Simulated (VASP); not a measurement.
# Er5Br (P6/mmm) in VASP: notebook

Runs on Er5Br. Level: PBE. Tasks: single point, relaxation of cell and atoms.

All numbers are computed with VASP 6.6.1; they aren't measurements. Logs are shortened: lines on timing, memory, paths and dates and some standing lists are left out, and cuts for length are marked.

### 1 The cell of the first run

Symmetry: P6/mmm, No. 191, hexagonal system. Conventional cell: a = 5.852 Å, b = 5.852 Å, c = 6.236 Å, α = 90.00°, β = 90.00°, γ = 120.00°. Within 4.1 Å of Er (site symmetry -6m2) lie 5 Er at 3.12 to 3.38 Å and 3 Br at 3.38 Å. Er (site symmetry -6m2) has 8 Er at 3.12 to 3.38 Å within 4.1 Å. Within 4.1 Å of Er (site symmetry 6/mmm) lie 2 Br at 3.12 Å and 6 Er at 3.38 Å. Within 4.1 Å of Br (site symmetry 6/mmm) lie 8 Er at 3.12 to 3.38 Å.

The cell was generated, and may not be a known phase.

### 2 Single point, PBE

Input file INCAR:

```
SYSTEM = Er5Br
PREC = Accurate ; ENCUT = 500
EDIFF = 1E-6 ; ISMEAR = 0
SIGMA = 0.1 ; LREAL = .FALSE.
LASPH = .TRUE. ; NELM = 200
ALGO = Normal ; ISIF = 2
LWAVE = .FALSE. ; LCHARG = .TRUE.
GGA = PE ; LELF = .TRUE.
LVHAR = .TRUE. ; NBANDS = 35
GGA_COMPAT = .FALSE. ; LMAXMIX = 6
```

Input file KPOINTS:

```
regular mesh
0
G
  3 3 4
  0 0 0
```

Input file POSCAR:

```
Er5Br
1.0
    5.8524816295      0.0000000000      0.0000000000
   -2.9262408148      5.0683977663      0.0000000000
    0.0000000000      0.0000000000      6.2358400753
Er Br
5 1
Direct
    0.3333333333      0.6666666667      0.0000000000
    0.6666666667      0.3333333333      0.0000000000
    0.3333333333      0.6666666667      0.5000000000
    0.6666666667      0.3333333333      0.5000000000
    0.0000000000      0.0000000000      0.5000000000
    0.0000000000      0.0000000000      0.0000000000
```

Potentials or basis: VASP PAW PBE potentials, release 64 (Er_3, Br), 4f in core.

Launch:

```sh
cat potpaw_PBE.64/Er_3/POTCAR potpaw_PBE.64/Br/POTCAR > POTCAR
mpirun -np 1 vasp_std > vasp.out
```

OUTCAR:

```text
SYSTEM = Er5Br
   PREC = Accurate
   ENCUT = 500
   EDIFF = 1E-6
   ISMEAR = 0
   LREAL = .FALSE.
   LASPH = .TRUE.
   NELM = 200
   ISIF = 2
   GGA = PE

 ion  position               nearest neighbor table
   1  0.333  0.667  0.000-   3 3.12   3 3.12   2 3.38   2 3.38   2 3.38
   2  0.667  0.333  0.000-   4 3.12   4 3.12   1 3.38   1 3.38   1 3.38
   3  0.333  0.667  0.500-   1 3.12   1 3.12   4 3.38   4 3.38   5 3.38   5 3.38   5 3.38   4 3.38

   4  0.667  0.333  0.500-   2 3.12   2 3.12   3 3.38   3 3.38   5 3.38   5 3.38   5 3.38   3 3.38

   5  0.000  0.000  0.500-   6 3.12   6 3.12   3 3.38   4 3.38   4 3.38   3 3.38   4 3.38   3 3.38

   6  0.000  0.000  0.000-   5 3.12   5 3.12

  LATTYP: Found a hexagonal cell.
 ALAT       =     5.8524816295
 C/A-ratio  =     1.0655035710

  Lattice vectors:

 A1 = (   5.8524816295,   0.0000000000,   0.0000000000)
 A2 = (  -2.9262408148,   5.0683977663,   0.0000000000)
 A3 = (   0.0000000000,   0.0000000000,   6.2358400753)

Analysis of symmetry for initial positions (statically):
=====================================================================
 Subroutine PRICEL returns:
 Original cell was already a primitive cell.

 Routine SETGRP: Setting up the symmetry group for a
 hexagonal supercell.

 Subroutine GETGRP returns: Found 24 space group operations
 (whereof 24 operations were pure point group operations)
 out of a pool of 24 trial point group operations.

The static configuration has the point symmetry D_6h.

Analysis of symmetry for dynamics (positions and initial velocities):
=====================================================================
 Subroutine PRICEL returns:
 Original cell was already a primitive cell.

 Routine SETGRP: Setting up the symmetry group for a
 hexagonal supercell.

 Subroutine GETGRP returns: Found 24 space group operations
 (whereof 24 operations were pure point group operations)
 out of a pool of 24 trial point group operations.

The dynamic configuration has the point symmetry D_6h.

 Subroutine INISYM returns: Found 24 space group operations
 (whereof 24 operations are pure point group operations),
 and found     1 'primitive' translations

----------------------------------------------------------------------------------------

                                     Primitive cell

  volume of cell :     184.9719

  direct lattice vectors                    reciprocal lattice vectors
     5.852481629  0.000000000  0.000000000     0.170867687  0.098650505  0.000000000
    -2.926240815  5.068397766  0.000000000     0.000000000  0.197301010  0.000000000
     0.000000000  0.000000000  6.235840075     0.000000000  0.000000000  0.160363317

  length of vectors
     5.852481629  5.852481630  6.235840075     0.197301010  0.197301010  0.160363317

  position of ions in fractional coordinates (direct lattice)
     0.333333333  0.666666667  0.000000000
     0.666666667  0.333333333  0.000000000
     0.333333333  0.666666667  0.500000000
     0.666666667  0.333333333  0.500000000
     0.000000000  0.000000000  0.500000000
     0.000000000  0.000000000  0.000000000

  ion indices of the primitive-cell ions
   primitive index   ion index
                 1           1
                 2           2
                 3           3
                 4           4
                 5           5
                 6           6

----------------------------------------------------------------------------------------

 KPOINTS: regular mesh

Automatic generation of k-mesh.
 Grid dimensions read from file:
 generate k-points for:    3    3    4

 Generating k-lattice:

  Cartesian coordinates                     Fractional coordinates (reciprocal lattice)
     0.056955896  0.032883502  0.000000000     0.333333333  0.000000000  0.000000000
     0.000000000  0.065767003  0.000000000     0.000000000  0.333333333  0.000000000
     0.000000000  0.000000000  0.040090829     0.000000000  0.000000000  0.250000000

  Length of vectors
     0.065767003  0.065767003  0.040090829

  Shift w.r.t. Gamma in fractional coordinates (k-lattice)
     0.000000000  0.000000000  0.000000000

 Subroutine IBZKPT returns following result:
 ===========================================

 Found      9 irreducible k-points:

 Following reciprocal coordinates:
            Coordinates               Weight
  0.000000  0.000000  0.000000      1.000000
  0.333333  0.000000  0.000000      6.000000
  0.333333  0.333333  0.000000      2.000000
  0.000000  0.000000  0.250000      2.000000
  0.333333  0.000000  0.250000     12.000000
  0.333333  0.333333  0.250000      4.000000
  0.000000  0.000000  0.500000      1.000000
  0.333333  0.000000  0.500000      6.000000
  0.333333  0.333333  0.500000      2.000000
   k-points           NKPTS =      9   k-points in BZ     NKDIM =      9   number of bands    NBANDS=     35
   number of dos      NEDOS =    301   number of ions     NIONS =      6
   total plane-waves  NPLWV = 110592
   dimension x,y,z NGX =    48 NGY =   48 NGZ =   48
   dimension x,y,z NGXF=    96 NGYF=   96 NGZF=   96
   ions per type =               5   1
   NGX,Y,Z   is equivalent  to a cutoff of  13.63, 13.63, 12.80 a.u.
   NGXF,Y,Z  is equivalent  to a cutoff of  27.27, 27.27, 25.59 a.u.
 SYSTEM =  Er5Br
   PREC   = accura    normal or accurate (medium, high low for compatibility)
   ISTART =      0    job   : 0-new  1-cont  2-samecut
   ICHARG =      2    charge: 1-file 2-atom 10-const
   ISPIN  =      1    spin polarized calculation?
   LNONCOLLINEAR =      F non collinear calculations
   LSORBIT =      F    spin-orbit coupling
   LASPH  =      T    aspherical Exc in radial PAW
   ENCUT  =  500.0 eV  36.75 Ry    6.06 a.u.  10.67 10.67 11.37*2*pi/ulx,y,z
   NELM   =    200;   NELMIN=  2; NELMDL= -5     # of ELM steps
   EDIFF  = 0.1E-05   stopping-criterion for ELM
   LREAL  =      F    real-space projection
[... 7 lines left out ...]
   TEBEG  =    0.0;   TEEND  =   0.0 temperature during run
   PSTRESS=    0.0 pullay stress
   NELECT =      52.0000    total number of electrons
   NUPDOWN=      -1.0000    fix difference up-down
   EMIN   =  10.00;   EMAX   =-10.00  energy-range for DOS
   EFERMI =   0.00;   METHOD = LEGACY
   ISMEAR =     0;   SIGMA  =   0.10  broadening in eV -4-tet -1-fermi 0-gaus
   EFERMI_NEDOS =   21; number of points for ismear=-14 and -15
   IALGO  =     38    algorithm
   IMIX   =      4    mixing-type and parameters
     AMIX     =   0.40;   BMIX     =  1.00
     AMIX_MAG =   1.60;   BMIX_MAG =  1.00
  volume/ion in A,a.u.               =      30.83       208.04
  Fermi-wavevector in a.u.,A,eV,Ry     =   1.072443  2.026623 15.648510  1.150133
  Thomas-Fermi vector in A             =   2.208213
   LORBIT       =      0    0 simple, 1 ext, 2 COOP (PROOUT), +10 PAW based schemes
   GGA     = PE    functional components
   LHFCALC =     F    Hartree Fock is set to
   AEXX    =    0.0000 exact exchange contribution
   IVDW    =     0    specifies the selected vdW correction
   LEPSILON=     F    determine dielectric tensor
   LRPA    =     F    only Hartree local field effects (RPA)
 non-spin polarized calculation
 Gauss-broadening in eV      SIGMA  =   0.10
  energy-cutoff  :      500.00
  volume of cell :      184.97
 maximum number of plane-waves:      4763
 NGX is ok and might be reduce to    48
   NGX = 21   NGY = 21   NGZ = 23

 number of electron      51.9999997 magnetization

 Free energy of the ion-electron system (eV)
  ---------------------------------------------------
  ext. energy  EPLUGINS =         0.00000000
  ---------------------------------------------------
  free energy    TOTEN  =       -22.93092796 eV

  energy without entropy =      -22.85460179  energy(sigma->0) =      -22.89276488

 E-fermi :   3.2244     XC(G=0):  -9.6164

 val. band max:        3.2190223949   @ k =   0.0000   0.0000   0.0000
 cond. band min:       3.2347996259   @ k =   0.0000   0.0000   0.2500
 fundamental gap:      0.0157772310
 Fermi energy:         3.2244299419

 k-point     1 :       0.0000    0.0000    0.0000
  band No.  band energies     occupation
      1     -22.3803      2.00000
      2     -22.3419      2.00000
      3     -22.3419      2.00000
      4     -22.2905      2.00000
      5     -22.1766      2.00000
      6     -22.0788      2.00000
[... 27 lines left out ...]
     34       4.8656      0.00000
     35       5.2630      0.00000

 k-point     2 :       0.3333    0.0000    0.0000
  band No.  band energies     occupation
      1     -22.3622      2.00000
      2     -22.3588      2.00000
      3     -22.3085      2.00000
      4     -22.2972      2.00000
      5     -22.1793      2.00000
      6     -22.1052      2.00000
[... 27 lines left out ...]
     34       4.9864      0.00000
     35       5.2323      0.00000

 k-point     3 :       0.3333    0.3333    0.0000
  band No.  band energies     occupation
      1     -22.3814      2.00000
      2     -22.3326      2.00000
      3     -22.3326      2.00000
      4     -22.2027      2.00000
      5     -22.2027      2.00000
      6     -22.1810      2.00000
[... 27 lines left out ...]
     34       5.4542      0.00000
     35       5.6963      0.00000

 k-point     4 :       0.0000    0.0000    0.2500
  band No.  band energies     occupation
      1     -22.3402      2.00000
      2     -22.3402      2.00000
      3     -22.2939      2.00000
      4     -22.2082      2.00000
      5     -22.1786      2.00000
      6     -22.0735      2.00000
[... 27 lines left out ...]
     34       4.9512      0.00000
     35       5.6888      0.00000

 k-point     5 :       0.3333    0.0000    0.2500
  band No.  band energies     occupation
      1     -22.3596      2.00000
      2     -22.2960      2.00000
      3     -22.2732      2.00000
      4     -22.2253      2.00000
      5     -22.1810      2.00000
      6     -22.1033      2.00000
[... 27 lines left out ...]
     34       5.2358      0.00000
     35       5.2653      0.00000

 k-point     6 :       0.3333    0.3333    0.2500
  band No.  band energies     occupation
      1     -22.3805      2.00000
      2     -22.2481      2.00000
      3     -22.2481      2.00000
      4     -22.2002      2.00000
      5     -22.2002      2.00000
      6     -22.1822      2.00000
[... 27 lines left out ...]
     34       5.9589      0.00000
     35       6.1086      0.00000

 k-point     7 :       0.0000    0.0000    0.5000
  band No.  band energies     occupation
      1     -22.3385      2.00000
      2     -22.3385      2.00000
      3     -22.1887      2.00000
      4     -22.1760      2.00000
      5     -22.1047      2.00000
      6     -22.0654      2.00000
[... 27 lines left out ...]
     34       5.3813      0.00000
     35       5.4436      0.00000

 k-point     8 :       0.3333    0.0000    0.5000
  band No.  band energies     occupation
      1     -22.3570      2.00000
      2     -22.2946      2.00000
      3     -22.1863      2.00000
      4     -22.1618      2.00000
      5     -22.1201      2.00000
      6     -22.1015      2.00000
[... 27 lines left out ...]
     34       5.1757      0.00000
     35       5.5066      0.00000

 k-point     9 :       0.3333    0.3333    0.5000
  band No.  band energies     occupation
      1     -22.3796      2.00000
      2     -22.1977      2.00000
      3     -22.1977      2.00000
      4     -22.1834      2.00000
      5     -22.1419      2.00000
      6     -22.1419      2.00000
[... 27 lines left out ...]
     34       5.3677      0.00000
     35       5.3965      0.00000

------------------------ aborting loop because EDIFF is reached ----------------------------------------

  FORCE on cell =-STRESS in cart. coord.  units (eV):
  Direction    XX          YY          ZZ          XY          YZ          ZX
  --------------------------------------------------------------------------------------
  -------------------------------------------------------------------------------------
  Total        0.1464857      0.1464857      0.2758943     -0.0000000      0.0000000      0.0000000
  in kB        1.2688205      1.2688205      2.3897233     -0.0000000      0.0000000      0.0000000
  external PRESSURE =       1.6424548 kB  Pullay stress =       0.0000000 kB

 VOLUME and BASIS-vectors are now :
 -----------------------------------------------------------------------------
  energy-cutoff  :      500.00
  volume of cell :      184.97
      direct lattice vectors                 reciprocal lattice vectors
     5.852481629  0.000000000  0.000000000     0.170867687  0.098650505  0.000000000
    -2.926240815  5.068397766  0.000000000     0.000000000  0.197301010  0.000000000
     0.000000000  0.000000000  6.235840075     0.000000000  0.000000000  0.160363317

 POSITION                                       TOTAL-FORCE (eV/Angst)
 -----------------------------------------------------------------------------------
     -0.00000      3.37893      0.00000         0.000000      0.000000      0.000000
      2.92624      1.68947      0.00000        -0.000000      0.000000      0.000000
     -0.00000      3.37893      3.11792        -0.000000      0.000000      0.000000
      2.92624      1.68947      3.11792         0.000000      0.000000     -0.000000
      0.00000      0.00000      3.11792         0.000000      0.000000      0.000000
      0.00000      0.00000      0.00000        -0.000000      0.000000      0.000000
 -----------------------------------------------------------------------------------
    total drift:                               -0.000000      0.000000      0.000000

  FREE ENERGIE OF THE ION-ELECTRON SYSTEM (eV)
  ---------------------------------------------------
  free  energy   TOTEN  =       -22.9309279569 eV

  energy  without entropy=      -22.8546017934  energy(sigma->0) =      -22.89276488
```

Run time: 86 s. Hardware: 1 thread of Intel Xeon Platinum 8375C at 2.90GHz (Ice Lake), shared host; peak memory 0.32 GiB.

Results:

```
Free energy            : -22.9309 eV
Pressure               : 0.2 GPa
Band gap on the k mesh : zero (bands 26 and 27 overlap by 0.50 eV)
```

Caveat: the k points lie up to 0.41 Å⁻¹ apart; spin-orbit coupling is left out, which moves the levels of the heavy elements; the 4f electrons are frozen in the core, so they carry no moment and show no levels; the run has no spin polarisation. Spin polarisation is off, so any magnetic state and its effect on volume and gap are missing.

### 3 Single point, PBE

This run uses another cell than the first one, of 26.28 Å³/atom.

Input file INCAR:

```
ALGO = Normal
EDIFF = 1E-6
ENCUT = 500
GGA = PE
GGA_COMPAT = F
ISIF = 2
ISMEAR = 0
LASPH = T
LCHARG = F
LMAXMIX = 6
LREAL = F
LWAVE = F
NBANDS = 35
NELM = 200
PREC = Accurate
SIGMA = 0.1
```

Input file KPOINTS:

```
k-points
0
Gamma
  6 6 2
```

Input file POSCAR:

```
Er5Br
1.0
    4.3243203600      0.0000000000      0.0000000000
   -2.1621601800      3.7449712900      0.0000000000
    0.0000000000      0.0000000000      9.7373119600
Er Br
5 1
Direct
    0.3333333300      0.6666666700      0.0000000000
    0.6666666700      0.3333333300      0.0000000000
    0.3333333300      0.6666666700      0.5000000000
    0.6666666700      0.3333333300      0.5000000000
    0.0000000000      0.0000000000      0.5000000000
    0.0000000000      0.0000000000      0.0000000000
```

Potentials or basis: VASP PAW PBE potentials, release 64 (Er_3, Br), 4f in core.

Launch:

```sh
cat potpaw_PBE.64/Er_3/POTCAR potpaw_PBE.64/Br/POTCAR > POTCAR
mpirun -np 1 vasp_std > vasp.out
```

Wall time 95 s (1 thread of Intel Xeon Platinum 8375C at 2.90GHz (Ice Lake), shared host); peak memory 0.28 GiB.

Results (log left out):

```yaml
Free_energy: -4.4403 eV
Pressure: 40.4 GPa
Band_gap_on_the_k_mesh: zero (bands 26 and 27 overlap by 1.29 eV)
```

Stress tensor (GPa, compression positive):
```
64.34  0.00  0.00
 0.00 64.34  0.00
 0.00  0.00 -7.47
```

Levels at points of the mesh, in eV from the Fermi level:
```
           k point  band 22  band 23  band 24  band 25  band 26  band 27  band 28  band 29
(0.00, 0.00, 0.00)     0.08     0.08     0.39     0.47     0.72     0.72     0.79     0.79
(0.50, 0.00, 0.00)    -1.79    -1.26    -0.33     0.01     0.13     0.33     1.14     1.15
(0.00, 0.00, 0.50)    -0.89     0.10     0.10     0.73     0.73     0.75     0.75     1.77
(0.50, 0.00, 0.50)    -1.78    -1.33    -0.23    -0.02     0.13     0.49     1.14     1.15
```

Caveat: the stress differs along the axes, from -7 to 64 GPa; spin-orbit coupling is left out, which moves the levels of the heavy elements; the 4f electrons are frozen in the core, so they carry no moment and show no levels; the run has no spin polarisation. Spin polarisation is off, so any magnetic state and its effect on volume and gap are missing.

(Continued in part 2 of 2.)

The gap in the log of VASP goes by the Fermi energy; the results here count the filled bands.